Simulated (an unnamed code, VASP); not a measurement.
Given: the input of a run of the unnamed code on Cr.

File input.yaml:

```yaml
crystal:
  lattice:
    - [-1.4942807567, 1.4942807567, 1.4942807567]
    - [1.4942807567, -1.4942807567, 1.4942807567]
    - [1.4942807567, 1.4942807567, -1.4942807567]
  atoms:
    - { symbol: Cr, position: [0.0, 0.0, 0.0], spin: 3.0 }
hamiltonian:
  xc: { name: BHLYP }
  pseudopotentials: { kind: paw }
magnetization:
  spin_polarized: true
kpoints:
  mp_grid: { grid: [6, 6, 6] }
scf:
  occupations: { method: fermi_dirac, width: 0.05 }
output:
  forces: true
  stress: true
  eigenvalues: true
```

Potentials or basis: unnamed-code PAW.

Launch:

```sh
$ dft run input.yaml --threads 2 --pin off --max-ram 5632MiB --backend cpu --events-out ev --progress --plain --runs-dir out
```

Problem. Set up the same calculation for VASP 6.6.1. Potentials there: VASP PAW PBE potentials, release 64 (Cr_pv).

Solution. As run (the cutoff follows the program's own potentials):

POSCAR

```
Cr
1.0
   -1.4942807567      1.4942807567      1.4942807567
    1.4942807567     -1.4942807567      1.4942807567
    1.4942807567      1.4942807567     -1.4942807567
Cr
1
Direct
    0.0000000000      0.0000000000      0.0000000000
```

Contents of INCAR.step1:

```
PREC     = Accurate       # precision mode
ENCUT    = 520            # plane-wave cutoff, eV
EDIFF    = 1E-5           # SCF threshold, eV
ISMEAR   = -1             # smearing method
SIGMA    = 0.05           # smearing width, eV
LREAL    = False          # projectors in reciprocal space
LASPH    = True           # aspherical terms in the spheres
NELM     = 150            # most SCF steps
ALGO     = Normal         # electronic algorithm
ISIF     = 2              # what is computed and relaxed
LWAVE    = True           # write WAVECAR
LCHARG   = False          # write CHGCAR
ISPIN    = 2              # spin polarisation
MAGMOM   = 3              # initial moments
LORBIT   = 11             # projections on sites
LMAXMIX  = 4              # l up to which the mixer works
NBANDS   = 16             # bands
GGA      = PE             # functional
```

The input INCAR.step2:

```
PREC     = Accurate       # precision mode
ENCUT    = 520            # plane-wave cutoff, eV
EDIFF    = 1E-6           # SCF threshold, eV
ISMEAR   = -1             # smearing method
SIGMA    = 0.05           # smearing width, eV
LREAL    = False          # projectors in reciprocal space
LASPH    = True           # aspherical terms in the spheres
NELM     = 150            # most SCF steps
ALGO     = Normal         # electronic algorithm
ISIF     = 2              # what is computed and relaxed
LWAVE    = False          # write WAVECAR
LCHARG   = False          # write CHGCAR
ISPIN    = 2              # spin polarisation
MAGMOM   = 3              # initial moments
LORBIT   = 11             # projections on sites
LMAXMIX  = 4              # l up to which the mixer works
GGA      = B5             # functional
LHFCALC  = True           # exact exchange
AEXX     = 0.5            # exact-exchange fraction
ALDAX    = 0.5          
AGGAX    = 0.5          
AGGAC    = 1.0          
ALDAC    = 0.0          
PRECFOCK = Normal       
NBANDS   = 16             # bands
ISTART   = 1
```

The input KPOINTS:

```
regular mesh
0
Gamma
  6 6 6
```

Potentials or basis: VASP PAW PBE potentials, release 64 (Cr_pv).

Launch:

```sh
$ cat potpaw_PBE.64/Cr_pv/POTCAR > POTCAR
$ cp INCAR.step1 INCAR
$ mpirun -np 1 vasp_std > vasp.out
$ cp INCAR.step2 INCAR
$ mpirun -np 1 vasp_std > vasp.out
```

Both were run:

|  | VASP | unnamed code | unnamed code less VASP |
| --- | --- | --- | --- |
| gap on the k mesh at the Fermi level (eV) | none | none | - |
| net moment per atom (μB) | 0.06 | 0.06 | 0.000 |
| size of the moment on the site where the two differ most (μB) | 0.06 | 0.07 | +0.004 |

VASP's potentials were made for PBE, not for BHLYP. Site moments also hang on the region over which each program counts them. A gap of «none» marks a metal or a gap that the smearing closes. VASP's potentials hold 12 valence electrons a cell and the unnamed code's 14, so a difference there can come from the potentials and not from the codes.

The k mesh is coarse, so the values compare programs but aren't converged. Noted on the unnamed code's run: the magnetic or orbital state may not be the lowest.

Run times:

|  | unnamed code | VASP |
| --- | --- | --- |
| wall time | 16 s | not given |
| run on | 2 threads | 1 core |
| processor | Arm Neoverse V2 | Intel Xeon Platinum 8488C (Sapphire Rapids) |
| launch command | `dft run input.yaml --threads 2 --pin off --max-ram 5632MiB --backend cpu --events-out ev --progress --plain --runs-dir out` | `mpirun -np 1 vasp_std > vasp.out` |

Each run was timed once on a host shared with other jobs, which can slow it. A time includes anything else that the run computed. The unnamed code was a development build.
